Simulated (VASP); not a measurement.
# MnO (Pm-3m) in VASP: further runs

MnO is run at these levels: PBE0, B3LYP; tasks: single point.

Program: VASP 6.6.1. These are calculated values, not measurements. Logs are shortened: lines on timing, memory, paths and dates and some standing lists are left out, and cuts for length are marked.

**1. The cell of the first run**

It takes space group Pm-3m (No. 221, cubic). Conventional cell: a = 2.672 Å, b = 2.672 Å, c = 2.672 Å, α = 90.00°, β = 90.00°, γ = 90.00°. Mn (site symmetry m-3m) has 8 O at 2.31 Å and 6 Mn at 2.67 Å within 3.1 Å. O (site symmetry m-3m) has 8 Mn at 2.31 Å and 6 O at 2.67 Å within 3.1 Å.

**2. Single point, PBE0, collinear spin, ferromagnetic start**

POSCAR reads:

```
MnO
1.0
    2.6723886600      0.0000000000      0.0000000000
    0.0000000000      2.6723886600      0.0000000000
    0.0000000000      0.0000000000      2.6723886600
Mn O
1 1
Direct
    0.0000000000      0.0000000000      0.0000000000
    0.5000000000      0.5000000000      0.5000000000
```

INCAR.step1 reads:

```
SYSTEM = MnO
  ALGO = Normal
  EDIFF = 1E-5
  ENCUT = 520
  GGA = PE
  ISIF = 2
  ISMEAR = -1
  ISPIN = 2
  LASPH = .True.
  LMAXMIX = 4
  LORBIT = 11
  LREAL = .False.
  LWAVE = .True.
  MAGMOM = 4 0
  NBANDS = 20
  NELM = 150
  PREC = Accurate
  SIGMA = 0.05
```

INCAR.step2 reads:

```
SYSTEM = MnO
  AEXX = 0.25
  ALGO = Normal
  EDIFF = 1E-6
  ENCUT = 520
  GGA = PE
  ISIF = 2
  ISMEAR = -1
  ISPIN = 2
  ISTART = 1
  LASPH = .True.
  LCHARG = .True.
  LELF = .True.
  LHFCALC = .True.
  LMAXMIX = 4
  LORBIT = 11
  LREAL = .False.
  LVHAR = .True.
  LWAVE = .False.
  MAGMOM = 4 0
  NBANDS = 20
  NELM = 150
  PREC = Accurate
  PRECFOCK = Normal
  SIGMA = 0.05
```

KPOINTS reads:

```
k-points
0
Gamma
  5 5 5
  0 0 0
```

Potentials or basis: VASP PAW PBE potentials, release 64 (Mn_pv, O).

Run with:

```
cat potpaw_PBE.64/Mn_pv/POTCAR potpaw_PBE.64/O/POTCAR > POTCAR
cp INCAR.step1 INCAR
mpirun -np 1 vasp_std > vasp.out
cp INCAR.step2 INCAR
mpirun -np 1 vasp_std > vasp.out
```

OUTCAR:

```text
SYSTEM = MnO
   AEXX = 0.25
   EDIFF = 1E-6
   ENCUT = 520
   GGA = PE
   ISIF = 2
   ISMEAR = -1
   ISPIN = 2
   ISTART = 1
   LASPH = .True.
   LHFCALC = .True.
   LORBIT = 11
   LREAL = .False.
   NELM = 150
   PREC = Accurate
   PRECFOCK = Normal

 ion  position               nearest neighbor table
   1  0.000  0.000  0.000-   2 2.31   2 2.31   2 2.31   2 2.31   2 2.31   2 2.31   2 2.31   2 2.31

   2  0.500  0.500  0.500-   1 2.31   1 2.31   1 2.31   1 2.31   1 2.31   1 2.31   1 2.31   1 2.31

  LATTYP: Found a simple cubic cell.
 ALAT       =     2.6723886600

  Lattice vectors:

 A1 = (   2.6723886600,   0.0000000000,   0.0000000000)
 A2 = (   0.0000000000,   2.6723886600,   0.0000000000)
 A3 = (   0.0000000000,   0.0000000000,   2.6723886600)

Analysis of symmetry for initial positions (statically):
=====================================================================
 Subroutine PRICEL returns:
 Original cell was already a primitive cell.

 Routine SETGRP: Setting up the symmetry group for a
 simple cubic supercell.

 Subroutine GETGRP returns: Found 48 space group operations
 (whereof 48 operations were pure point group operations)
 out of a pool of 48 trial point group operations.

The static configuration has the point symmetry O_h .

Analysis of symmetry for dynamics (positions and initial velocities):
=====================================================================
 Subroutine PRICEL returns:
 Original cell was already a primitive cell.

 Routine SETGRP: Setting up the symmetry group for a
 simple cubic supercell.

 Subroutine GETGRP returns: Found 48 space group operations
 (whereof 48 operations were pure point group operations)
 out of a pool of 48 trial point group operations.

The dynamic configuration has the point symmetry O_h .

Analysis of structural, dynamic, and magnetic symmetry:
=====================================================================
 Subroutine PRICEL returns:
 Original cell was already a primitive cell.

 Routine SETGRP: Setting up the symmetry group for a
 simple cubic supercell.

 Subroutine GETGRP returns: Found 48 space group operations
 (whereof 48 operations were pure point group operations)
 out of a pool of 48 trial point group operations.

The overall configuration has the point symmetry O_h .

 Subroutine INISYM returns: Found 48 space group operations
 (whereof 48 operations are pure point group operations),
 and found     1 'primitive' translations

----------------------------------------------------------------------------------------

                                     Primitive cell

  volume of cell :      19.0853

  direct lattice vectors                    reciprocal lattice vectors
     2.672388660  0.000000000  0.000000000     0.374197068  0.000000000  0.000000000
     0.000000000  2.672388660  0.000000000     0.000000000  0.374197068  0.000000000
     0.000000000  0.000000000  2.672388660     0.000000000  0.000000000  0.374197068

  length of vectors
     2.672388660  2.672388660  2.672388660     0.374197068  0.374197068  0.374197068

  position of ions in fractional coordinates (direct lattice)
     0.000000000  0.000000000  0.000000000
     0.500000000  0.500000000  0.500000000

  ion indices of the primitive-cell ions
   primitive index   ion index
                 1           1
                 2           2

----------------------------------------------------------------------------------------

 KPOINTS: k-points

Automatic generation of k-mesh.
 Grid dimensions read from file:
 generate k-points for:    5    5    5

 Generating k-lattice:

  Cartesian coordinates                     Fractional coordinates (reciprocal lattice)
     0.074839414  0.000000000  0.000000000     0.200000000  0.000000000  0.000000000
     0.000000000  0.074839414  0.000000000     0.000000000  0.200000000  0.000000000
     0.000000000  0.000000000  0.074839414     0.000000000  0.000000000  0.200000000

  Length of vectors
     0.074839414  0.074839414  0.074839414

  Shift w.r.t. Gamma in fractional coordinates (k-lattice)
     0.000000000  0.000000000  0.000000000

 Subroutine IBZKPT returns following result:
 ===========================================

 Found     10 irreducible k-points:

 Following reciprocal coordinates:
            Coordinates               Weight
  0.000000  0.000000  0.000000      1.000000
  0.200000  0.000000  0.000000      6.000000
  0.400000  0.000000  0.000000      6.000000
  0.200000  0.200000  0.000000     12.000000
  0.400000  0.200000  0.000000     24.000000
  0.400000  0.400000  0.000000     12.000000
  0.200000  0.200000  0.200000      8.000000
  0.400000  0.200000  0.200000     24.000000
  0.400000  0.400000  0.200000     24.000000
  0.400000  0.400000  0.400000      8.000000
   k-points           NKPTS =     10   k-points in BZ     NKDIM =    125   number of bands    NBANDS=     20
   number of dos      NEDOS =    301   number of ions     NIONS =      2
   total plane-waves  NPLWV =   8000
   dimension x,y,z NGX =    20 NGY =   20 NGZ =   20
   dimension x,y,z NGXF=    40 NGYF=   40 NGZF=   40
   ions per type =               1   1
   NGX,Y,Z   is equivalent  to a cutoff of  12.44, 12.44, 12.44 a.u.
   NGXF,Y,Z  is equivalent  to a cutoff of  24.88, 24.88, 24.88 a.u.
 SYSTEM =  MnO
   PREC   = accura    normal or accurate (medium, high low for compatibility)
   ISTART =      1    job   : 0-new  1-cont  2-samecut
   ICHARG =      0    charge: 1-file 2-atom 10-const
   ISPIN  =      2    spin polarized calculation?
   LNONCOLLINEAR =      F non collinear calculations
   LSORBIT =      F    spin-orbit coupling
   LASPH  =      T    aspherical Exc in radial PAW
   ENCUT  =  520.0 eV  38.22 Ry    6.18 a.u.   4.97  4.97  4.97*2*pi/ulx,y,z
   NELM   =    150;   NELMIN=  2; NELMDL=  0     # of ELM steps
   EDIFF  = 0.1E-05   stopping-criterion for ELM
   LREAL  =      F    real-space projection
   EDIFFG = 0.1E-04   stopping-criterion for IOM
   NSW    =      0    number of steps for IOM
   IBRION =     -1    ionic relax: 0-MD 1-quasi-New 2-CG
   NFREE  =      0    steps in history (QN), initial steepest desc. (CG)
   ISIF   =      2    stress and relaxation
   ISYM   =      3    0-nonsym 1-usesym 2-fastsym
   POTIM  = 0.5000    time-step for ionic-motion
   TEBEG  =    0.0;   TEEND  =   0.0 temperature during run
   PSTRESS=    0.0 pullay stress
   NELECT =      19.0000    total number of electrons
   NUPDOWN=      -1.0000    fix difference up-down
   EMIN   =  10.00;   EMAX   =-10.00  energy-range for DOS
   EFERMI =   0.00;   METHOD = LEGACY
   ISMEAR =    -1;   SIGMA  =   0.05  broadening in eV -4-tet -1-fermi 0-gaus
   EFERMI_NEDOS =   21; number of points for ismear=-14 and -15
   IALGO  =     38    algorithm
   IMIX   =      1    mixing-type and parameters
     AMIX     =   0.40;   BMIX     =  1.00
     AMIX_MAG =   1.60;   BMIX_MAG =  1.00
  volume/ion in A,a.u.               =       9.54        64.40
  Fermi-wavevector in a.u.,A,eV,Ry     =   1.634656  3.089052 36.356137  2.672101
  Thomas-Fermi vector in A             =   2.726259
   LORBIT       =     11    0 simple, 1 ext, 2 COOP (PROOUT), +10 PAW based schemes
   GGA     = PE    functional components
   LHFCALC =     T    Hartree Fock is set to
   PRECFOCK=normal    Normal, Fast or Accurate (Low or Medium for compatibility)
   ENCUT4O =  -1.0   cutoff for four orbital integrals eV
   NKREDX  =     1    reduce k-point grid by
   NKREDY  =     1    reduce k-point grid by
   NKREDZ  =     1    reduce k-point grid by
   AEXX    =    0.2500 exact exchange contribution
   HFSCREEN=    0.0000 screening length (either q_TF or 0.3 A-1)
   HFSCREENC=   0.0000 screening length for correlation (either q_TF or 0.3 A-1)
   ENCUTFOCK=  -1.0 apply spherical cutoff to Coloumb kernel
   IVDW    =     0    specifies the selected vdW correction
   LEPSILON=     F    determine dielectric tensor
   LRPA    =     F    only Hartree local field effects (RPA)
 spin polarized calculation
  energy-cutoff  :      520.00
  volume of cell :       19.09
 maximum number of plane-waves:       521
 NGX is ok and might be reduce to    20

 number of electron      19.0000027 magnetization       4.9986696

 Free energy of the ion-electron system (eV)
  ---------------------------------------------------
  ext. energy  EPLUGINS =         0.00000000
  ---------------------------------------------------
  free energy    TOTEN  =       -24.23950021 eV

  energy without entropy =      -24.23950021  energy(sigma->0) =      -24.23950021

 E-fermi :   8.1303     XC(G=0):  -9.9679

 val. band max:        6.7820267316   @ k =   0.4000   0.0000   0.0000
 cond. band min:       9.6056221294   @ k =   0.0000   0.0000   0.0000
 fundamental gap:      2.8235953978
 Fermi energy:         8.1303152931

 spin component 1

 k-point     1 :       0.0000    0.0000    0.0000
  band No.  band energies     occupation
      1     -46.8253      1.00000
      2     -46.8253      1.00000
      3     -46.8253      1.00000
      4     -14.5861      1.00000
      5       1.3874      1.00000
      6       1.3874      1.00000
[... 12 lines left out ...]
     19      38.6521      0.00000
     20      38.6521      0.00000

 k-point     2 :       0.2000    0.0000    0.0000
  band No.  band energies     occupation
      1     -46.8964      1.00000
      2     -46.8196      1.00000
      3     -46.8196      1.00000
      4     -14.1938      1.00000
      5       0.5158      1.00000
      6       1.5159      1.00000
[... 12 lines left out ...]
     19      34.5876      0.00000
     20      37.3611      0.00000
[... 142 lines left out ...]
      2     -46.9803      1.00000
      3     -46.8624      1.00000
      4     -12.6165      1.00000
      5      -0.2086      1.00000
      6      -0.0088      1.00000
[... 12 lines left out ...]
     19      33.8318      0.00000
     20      39.3898      0.00000

 k-point    10 :       0.4000    0.4000    0.4000
  band No.  band energies     occupation
      1     -46.9701      1.00000
      2     -46.9682      1.00000
      3     -46.9682      1.00000
      4     -12.0986      1.00000
      5      -0.7781      1.00000
      6      -0.7781      1.00000
[... 12 lines left out ...]
     19      30.7667      0.00000
     20      43.3693      0.00000
 Fermi energy:         8.1303152931

 spin component 2

 k-point     1 :       0.0000    0.0000    0.0000
  band No.  band energies     occupation
      1     -40.0742      1.00000
      2     -40.0742      1.00000
      3     -40.0742      1.00000
      4     -13.9502      1.00000
      5       5.0488      1.00000
      6       5.0488      1.00000
[... 12 lines left out ...]
     19      39.6630      0.00000
     20      39.6630      0.00000

 k-point     2 :       0.2000    0.0000    0.0000
  band No.  band energies     occupation
      1     -40.1578      1.00000
      2     -40.0661      1.00000
      3     -40.0661      1.00000
      4     -13.5559      1.00000
      5       2.4226      1.00000
      6       4.9254      1.00000
[... 12 lines left out ...]
     19      36.6872      0.00000
     20      38.7102      0.00000
[... 143 lines left out ...]
      3     -40.1087      1.00000
      4     -11.9455      1.00000
      5       1.3588      1.00000
      6       1.5233      1.00000
[... 12 lines left out ...]
     19      36.0557      0.00000
     20      40.8577      0.00000

 k-point    10 :       0.4000    0.4000    0.4000
  band No.  band energies     occupation
      1     -40.2312      1.00000
      2     -40.2264      1.00000
      3     -40.2264      1.00000
      4     -11.4378      1.00000
      5       1.3778      1.00000
      6       1.3778      1.00000
[... 12 lines left out ...]
     19      32.6980      0.00000
     20      43.9138      0.00000

------------------------ aborting loop because EDIFF is reached ----------------------------------------

  FORCE on cell =-STRESS in cart. coord.  units (eV):
  Direction    XX          YY          ZZ          XY          YZ          ZX
  --------------------------------------------------------------------------------------
  -------------------------------------------------------------------------------------
  Total        2.0126699      2.0126699      2.0126699     -0.0000000      0.0000000     -0.0000000
  in kB      168.9601467    168.9601467    168.9601467     -0.0000000      0.0000000     -0.0000000
  external PRESSURE =     168.9601467 kB  Pullay stress =       0.0000000 kB

 VOLUME and BASIS-vectors are now :
 -----------------------------------------------------------------------------
  energy-cutoff  :      520.00
  volume of cell :       19.09
      direct lattice vectors                 reciprocal lattice vectors
     2.672388660  0.000000000  0.000000000     0.374197068  0.000000000  0.000000000
     0.000000000  2.672388660  0.000000000     0.000000000  0.374197068  0.000000000
     0.000000000  0.000000000  2.672388660     0.000000000  0.000000000  0.374197068

 POSITION                                       TOTAL-FORCE (eV/Angst)
 -----------------------------------------------------------------------------------
      0.00000      0.00000      0.00000         0.000000      0.000000      0.000000
      1.33619      1.33619      1.33619         0.000000      0.000000      0.000000
 -----------------------------------------------------------------------------------
    total drift:                               -0.000000      0.000000     -0.000000

  FREE ENERGIE OF THE ION-ELECTRON SYSTEM (eV)
  ---------------------------------------------------
  free  energy   TOTEN  =       -24.2395002114 eV

  energy  without entropy=      -24.2395002114  energy(sigma->0) =      -24.23950021

 total charge

# of ion       s       p       d       tot
------------------------------------------
    1        0.207   6.192   4.966  11.365
    2        1.565   3.483   0.000   5.048
--------------------------------------------------
tot          1.772   9.675   4.966  16.414

 magnetization (x)

# of ion       s       p       d       tot
------------------------------------------
    1        0.026   0.032   4.520   4.578
    2        0.027   0.200   0.000   0.227
--------------------------------------------------
tot          0.052   0.233   4.520   4.805
```

Wall time 40 min (1 thread of Oxide Virtual Turin-like, shared host); peak memory 0.11 GiB.

What came out:

| Property | Result |
| --- | --- |
| Free energy | -24.2395 eV |
| Pressure | 16.9 GPa |
| Band gap on the k mesh | 2.82 eV (least direct gap 3.88 eV) |
| Net moment | 5.00 μB per cell |
| Site moments | Mn +4.58; O +0.23 μB |
| Valence electrons inside the program's atomic spheres | Mn 11.37; O 5.05 |

Levels at points of the mesh, in eV from the valence-band top:
Spin up:
```csv
k point,band 9,band 10,band 11,band 12,band 13,band 14,band 15,band 16
"(0.00, 0.00, 0.00)",-2.73,-2.48,-2.48,-2.48,2.82,17.75,17.75,22.79
```
Spin down:
| k point | band 3 | band 4 | band 5 | band 6 | band 7 | band 8 | band 9 | band 10 | band 11 | band 12 |
| --- | --- | --- | --- | --- | --- | --- | --- | --- | --- | --- |
| (0.00, 0.00, 0.00) | -46.86 | -20.73 | -1.73 | -1.73 | -1.73 | 3.06 | 3.06 | 4.79 | 7.16 | 7.16 |

Caveat: the k points lie up to 0.47 Å⁻¹ apart; the PAW data sets were made with another functional, which shifts forces and pressure a little; an odd mesh through Γ misses points on the zone boundary, where band edges can lie; a cell with one magnetic atom can't hold antiferromagnetic order, which such compounds often take.

(Continued in part 2 of 2.)
